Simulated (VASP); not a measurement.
A run of VASP 6.6.1:

Contents of INCAR:

```
PREC = Accurate
ENCUT = 520
EDIFF = 1E-6
ISMEAR = 0
SIGMA = 0.1
LREAL = False
LASPH = True
NELM = 80
ALGO = Normal
ISIF = 2
LWAVE = False
LCHARG = False
LDIPOL = True
IDIPOL = 3
DIPOL = 0.5 0.5 0.345
GGA = PE
IVDW = 12
NBANDS = 16
```

The input KPOINTS:

```
regular mesh
0
Gamma
  15 15 1
```

POSCAR

```
C
1.0
    2.4657189589      0.0000000000      0.0000000000
   -1.2328594795      2.1353752570      0.0000000000
    0.0000000000      0.0000000000     17.5000000000
C
4
Direct
    0.3333333333      0.6666666667      0.2571428571
    0.6666666667      0.3333333333      0.2571428571
    0.6666666667      1.3333333333      0.4320000000
    1.0000000000      1.0000000000      0.4320000000
```

Potentials or basis: VASP PAW PBE potentials, release 64 (C).

Launch:

```console
$ cat potpaw_PBE.64/C/POTCAR > POTCAR
$ mpirun -np 1 vasp_std > vasp.out
```

Hardware: 1 thread of Intel(R) Xeon(R) 6975P-C (Granite Rapids), with other jobs on the host.

Q: Estimate the wall time of this run.

A: Run time: 29 s on 1 thread of Intel(R) Xeon(R) 6975P-C (Granite Rapids), on a shared host, peak memory 0.2 GiB. Counts: scf iterations 20, k points 27.
